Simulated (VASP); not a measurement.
Runs of VASP 6.6.1 on H. The structure is that of space group P6_3/mmc (No. 194), or close to it. The cells are those of the table. 

```csv
cell,gap on the mesh (eV),pressure (GPa),moment (μB)
"a = 6.097, b = 6.097, c = 4.209 Å, angles 90.0, 90.0, 120.0°, 2 atoms",6.81,0.0,2.00
"a = 6.097, b = 6.097, c = 4.138 Å, angles 90.0, 90.0, 120.0°, 2 atoms",(a),0.0,2.00
"a = 6.097, b = 6.097, c = 4.281 Å, angles 90.0, 90.0, 120.0°, 2 atoms",6.83,0.0,2.00
"a = 6.097, b = 6.097, c = 4.495 Å, angles 90.0, 90.0, 120.0°, 2 atoms",6.86,0.0,2.00
"a = 6.097, b = 6.097, c = 4.423 Å, angles 90.0, 90.0, 120.0°, 2 atoms",6.85,0.0,2.00
"a = 5.965, b = 5.965, c = 4.423 Å, angles 90.0, 90.0, 120.0°, 2 atoms",6.84,0.0,2.00
"a = 5.965, b = 5.965, c = 4.352 Å, angles 90.0, 90.0, 120.0°, 2 atoms",6.83,0.0,2.00
"a = 5.832, b = 5.832, c = 4.495 Å, angles 90.0, 90.0, 120.0°, 2 atoms",6.85,0.0,2.00
"a = 6.097, b = 6.097, c = 4.352 Å, angles 90.0, 90.0, 120.0°, 2 atoms",6.84,0.0,2.00
"a = 5.965, b = 5.965, c = 4.495 Å, angles 90.0, 90.0, 120.0°, 2 atoms",6.85,0.0,2.00
"a = 6.097, b = 6.097, c = 4.067 Å, angles 90.0, 90.0, 120.0°, 2 atoms",6.78,0.0,2.00
"a = 5.965, b = 5.965, c = 4.281 Å, angles 90.0, 90.0, 120.0°, 2 atoms",6.81,0.0,2.00
```

Alike in all rows: task single point; level PBE; potentials or basis VASP PAW PBE potentials, release 64 (H); spin collinear; k mesh 6 × 6 × 6; cutoff (eV) 520; smearing gaussian 0.05 eV.

Problem. Estimate the missing entries.

Solution. (a) 6.80.

Caveats: the nearest neighbours stand farther apart than a usual bond.

A k mesh can miss the band edges.

Time and hardware: 12 timed runs behind this (PBE single point; inputs of 2 atoms) needed 98 s to 4 min of wall time each (median 2.8 min), on one MPI rank of virtual AMD Turin. Launch command: `mpirun -np 1 vasp_std > vasp.out`. The hosts were shared with other jobs, which can slow a run.
